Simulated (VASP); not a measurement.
Hg:

```
CELL_PARAMETERS angstrom
1.72900 0.99824 2.22800
-1.72900 0.99824 2.22800
0.00000 -1.99648 2.22800
ATOMIC_POSITIONS crystal
Hg 0.00000 0.00000 0.00000
```

* Program: VASP 6.6.1
* Task: relaxation of cell and atoms
* Functional: r2SCAN
* Potentials or basis: VASP PAW PBE potentials, release 64 (Hg_sv_GW)
* Cutoff: 600 eV
* k mesh: 11 × 11 × 11
* Occupations: fermi-dirac, width 0.1 eV
* Spin: no spin polarisation

At the start: pressure 4.3 GPa; volume 23.07 Å³/atom.

Problem. How do energy, volume and symmetry change on relaxing?

Solution. Over 8 steps the energy falls by 34.5 meV/atom and the volume is 25.70 Å³/atom (+11.4 %); space group R-3m (No. 166, to 0.1 Å) before and after.

The path:
| step | energy change (eV) | largest force (eV/Å) | pressure (GPa) | volume (Å³) |
| --- | --- | --- | --- | --- |
| 1 | 0.0000 | 0.0000 | 4.33 | 23.07 |
| 2 | -0.0298 | 0.0000 | 0.45 | 25.22 |
| 3 | -0.0304 | 0.0000 | -0.02 | 25.62 |
| 4 | -0.0319 | 0.0000 | -0.06 | 25.67 |
| 5 | -0.0343 | 0.0000 | -0.13 | 25.81 |
| 6 | -0.0344 | 0.0000 | -0.13 | 25.85 |
| 7 | -0.0345 | 0.0000 | -0.15 | 25.86 |
| 8 | -0.0345 | 0.0000 | 0.05 | 25.70 |

Final structure:
```xyz
1
Lattice="1.8295 1.0563 2.2165 -1.8295 1.0563 2.2165 0.0000 -2.1126 2.2165" Properties=species:S:1:pos:R:3 pbc="T T T"
Hg    0.0000   -2.1126    2.2165
```

Caveat: the PAW data sets were made with another functional, which shifts forces and pressure a little.

The r2SCAN cell relaxation behind this took 20 min (wall time) on one MPI rank of Intel Xeon Platinum 8488C (Sapphire Rapids). Launch command: `mpirun -np 1 vasp_std > vasp.out`. The host was shared with other jobs.
